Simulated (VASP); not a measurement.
## CoSi2: single point with PBE

The system is CoSi2.

```
Co Si
1.0
     3.86794    0.00000   -0.00126
    -1.93397    3.34973    0.00126
    -1.93495    1.11715    3.05264
Co Si
1 2
Direct
  0.00000 0.00000 0.00000
  0.74693 0.25307 0.24038
  0.25307 0.74693 0.75962
```

```json
{
  "Program": "VASP 6.6.1",
  "Task": "single point",
  "Functional": "PBE",
  "Potentials or basis": "VASP PAW PBE potentials, release 64 (Co, Si)",
  "Cutoff": "520 eV",
  "k mesh": "9 × 9 × 11",
  "Occupations": "gaussian, width 0.1 eV",
  "Spin": "no spin polarisation",
  "Dipole correction": "no",
  "Further INCAR settings": "ALGO = Normal; EDIFF = 1e-07; NBANDS = 16"
}
```

```yaml
Pressure: -4.6 GPa
Band_gap_on_the_k_mesh: zero (an odd number of electrons rules out a gap without spin polarisation)
```

Stress tensor (GPa, compression positive):
```
-6.77 -0.05  0.00
-0.05 -6.82  0.00
 0.00  0.00 -0.14
```

Levels at points of the mesh, in eV from the Fermi level:
| k point | band 7 | band 8 | band 9 | band 10 | band 11 | band 12 |
| --- | --- | --- | --- | --- | --- | --- |
| (0.00, 0.00, 0.00) | 0.44 | 3.20 | 3.21 | 3.23 | 3.23 | 3.49 |

Run time: 4.3 min on 1 thread of Intel Xeon 8259CL, with other jobs on the host, peak memory 0.29 GiB.

Caveat: the cell stands under tension; the run has no spin polarisation. Spin polarisation is off, so any magnetic state and its effect on volume and gap are missing.
